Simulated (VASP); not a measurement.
Here is a VASP 6.6.1 calculation.

The input INCAR:

```
ALGO = Normal ; EDIFF = 1E-7
ENCUT = 520 ; GGA = PE
ISIF = 2 ; ISMEAR = -1
ISPIN = 2 ; LASPH = True
LCHARG = False ; LMAXMIX = 4
LORBIT = 11 ; LREAL = False
LWAVE = False ; MAGMOM = 1 1
NBANDS = 23 ; NELM = 150
PREC = Accurate ; SIGMA = 0.05
```

File KPOINTS:

```
k-points
0
Gamma
  20 20 11
```

Contents of POSCAR:

```
Ti
1.0
    2.9775656770      0.0000000000      0.0000000000
   -1.4887828385      2.5786475177      0.0000000000
    0.0000000000      0.0000000000      4.7128290716
Ti
2
Direct
    0.3333333333      0.6666666667      0.2500000000
    0.6666666667      0.3333333333      0.7500000000
```

Potentials or basis: VASP PAW PBE potentials, release 64 (Ti_sv).

Launch:

```sh
$ cat potpaw_PBE.64/Ti_sv/POTCAR > POTCAR
$ mpirun -np 1 vasp_std > vasp.out
```

Q: Estimate the net moment.

A: 0.00 μB per cell.

Q: What does it give for the pressure?

A: -4.3 GPa.

Caveat: the cell stands under tension.

Cost: the PBE single point behind this (2 atoms in its input) took 5.5 min of wall time on one MPI rank of AMD EPYC 9R45 (Zen 5). The host was shared with other jobs.
